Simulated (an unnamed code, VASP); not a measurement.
## One calculation of MgI2, two programs

```
I Mg
1.0
     4.22120    0.00000    0.00000
    -2.11060    3.65566    0.00000
     0.00000    0.00000    7.01494
I Mg
2 1
Direct
  0.66667 0.33333 0.75000
  0.33333 0.66667 0.25000
  0.00000 0.00000 0.00000
```

Alike in both runs: task single point; functional r2SCAN; k mesh 8 × 8 × 4; occupations fermi-dirac, width 0.05 eV; no spin polarisation.

|  | VASP | unnamed code |
| --- | --- | --- |
| version | VASP 6.6.1 | unnamed code |
| potentials or method | VASP PAW PBE potentials, release 64 (I, Mg) | unnamed-code PAW |
| plane-wave cutoff (eV) | 520 | 500 |
| valence electrons in the cell | 16 | 44 |

|  | VASP | unnamed code | unnamed code less VASP |
| --- | --- | --- | --- |
| gap on the k mesh at the Fermi level (eV) | 4.01 | 4.04 | +0.031 |
| least direct gap on the mesh (eV) | 4.17 | 4.20 | +0.029 |
| pressure (GPa) | -1.6 | -1.5 | +0.11 |
| traceless stress, the component that is largest in VASP (GPa) | -0.47 | -0.47 | -0.003 |
| rms of the force components (eV/Å) | 0.257 | 0.248 | -0.0082 |

VASP's potentials were made for PBE, not for r2SCAN. Atom by atom the forces differ by 0.008 eV/Å (rms over components). The functional is the same, so the differences come from potentials, cutoffs and numerics. VASP's potentials hold 16 valence electrons a cell and the unnamed code's 44, so a difference there can come from the potentials and not from the codes.

Neither program's run includes spin-orbit coupling.

Run times:

- unnamed code: 25 s of wall time on 2 threads of an Intel Xeon at 2.5 GHz (Skylake/Cascade Lake), started by `dft run input.yaml --threads 2 --pin off --max-ram 5632MiB --backend cpu --events-out ev --progress --plain --runs-dir out`.

Each time is that of a single run on a host shared with other jobs, which can slow it. A run may also have computed things that aren't shown. The unnamed code was a development build.
